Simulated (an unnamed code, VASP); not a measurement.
# InSe: VASP beside the unnamed code

Contents of INCAR:

```
SYSTEM = InSe
  PREC = Accurate
  ENCUT = 600
  EDIFF = 1E-6
  ISMEAR = 0
  SIGMA = 0.1
  LREAL = .FALSE.
  LASPH = .TRUE.
  NELM = 100
  ALGO = Normal
  ISIF = 3
  LWAVE = .FALSE.
  LCHARG = .FALSE.
  GGA = PE
  IBRION = 2
  NSW = 100
  EDIFFG = -0.01
```

Contents of KPOINTS:

```
Automatic mesh
0
G
  16 16 16
  0 0 0
```

The input POSCAR:

```
InSe
1.0
    0.0000000000      2.9605097000      2.9605097000
    2.9605097000      0.0000000000      2.9605097000
    2.9605097000      2.9605097000      0.0000000000
In Se
1 1
Direct
    0.0000000000      0.0000000000      0.0000000000
    0.5000000000      0.5000000000      0.5000000000
```

Input for the unnamed code:

```yaml
crystal:
  lattice:
    - [0.0, 2.9605097, 2.9605097]
    - [2.9605097, 0.0, 2.9605097]
    - [2.9605097, 2.9605097, 0.0]
  atoms:
    - { symbol: In, position: [0.0, 0.0, 0.0] }
    - { symbol: Se, position: [0.5, 0.5, 0.5] }
basis:
  ecutwfc: 420
kpoints:
  mp_grid: { grid: [16, 16, 16] }
hamiltonian:
  xc: pbe
scf:
  occupations: { method: gaussian, width: 0.1 }
output:
  forces: true
  stress: true
  eigenvalues: true
relax:
  adjacent_minimum: "off"
  f_tol: 0.01
  max_steps: 80
  cell: { stress_tol: 0.05 }
```

Change from the starting cell: relaxed end of: species swapped into the TmP type (Fm-3m, No. 225).

Alike in both runs: task relaxation of cell and atoms; functional PBE; k mesh 16 × 16 × 16; occupations gaussian, width 0.1 eV; no spin polarisation.

|  | VASP | unnamed code |
| --- | --- | --- |
| version | VASP 6.6.1 | unnamed code |
| potentials or method | VASP PAW PBE potentials, release 64 (In_d, Se) | scalar-relativistic, plane waves, PAW |
| plane-wave cutoff (eV) | 600 | 420 |
| valence electrons in the cell | 19 | 29 |

|  | VASP | unnamed code | unnamed code less VASP |
| --- | --- | --- | --- |
| gap on the k mesh at the Fermi level, each at its own relaxed structure (eV) | none | none | - |
| relaxed volume (Å³/atom) | 26.03 | 26.03 | -0.006 |
| relaxed length of the cell vector where the two differ most in proportion (Å) | 4.191 | 4.191 | -0.0003 |

A gap of «none» marks a metal or a gap that the smearing closes. VASP's potentials hold 19 valence electrons a cell and the unnamed code's 29, so a difference there can come from the potentials and not from the codes.

How long it took:

- unnamed code: 32 s of wall time on 1 thread of an Intel Xeon Platinum 8259CL (Skylake/Cascade Lake), started by `dft run input.yaml --threads 1 --pin off --max-ram 3072MiB --backend cpu --events-out ev --progress --plain --runs-dir out`.

Each time is that of a single run on a shared host, so it is rough. The unnamed code's time covers its whole relaxation, of 3 steps. The unnamed code was a development build. These times show the scale of the cost.
